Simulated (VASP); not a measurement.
Si2Mo: single point with PBEsol

The system is Si2Mo.

```
Si Mo
1.0
     4.57444    0.00000    0.00000
    -2.28722    3.96158    0.00000
     0.00000    0.00000    6.56656
Si Mo
6 3
Direct
  0.16417 0.83583 0.83333
  0.32834 0.16417 0.16667
  0.83583 0.67166 0.50000
  0.83583 0.16417 0.83333
  0.67166 0.83583 0.16667
  0.16417 0.32834 0.50000
  0.50000 0.00000 0.50000
  0.00000 0.50000 0.16667
  0.50000 0.50000 0.83333
```

```yaml
Program: VASP 6.6.1
Task: single point
Functional: PBEsol
Potentials_or_basis: VASP PAW PBE potentials, release 64 (Si, Mo_sv)
Cutoff: 520 eV
k_mesh: 12 × 12 × 6
Occupations: gaussian, width 0.1 eV
Spin: no spin polarisation
Dipole_correction: no
k_mesh_for_the_DOS: 18 × 18 × 9
Occupations_for_the_DOS: tetrahedron
Further_INCAR_settings: ALGO = Normal; EDIFF = 1e-07; NBANDS = 43
```

* Valence electrons inside the program's atomic spheres: Si 1.62; Mo 12.73

Levels at points of the mesh, in eV from the valence-band top:
| k point | band 30 | band 31 | band 32 | band 33 | band 34 | band 35 | band 36 | band 37 |
| --- | --- | --- | --- | --- | --- | --- | --- | --- |
| (0.00, 0.00, 0.00) | -3.02 | -2.72 | -2.11 | -0.83 | 2.03 | 2.40 | 2.40 | 2.53 |
| (0.50, 0.00, 0.00) | -2.16 | -1.58 | -1.04 | -0.64 | 0.06 | 0.71 | 0.88 | 1.34 |

Run time: 27 min on 1 thread of Intel Xeon 8259CL, with other jobs on the host, peak memory 0.74 GiB.
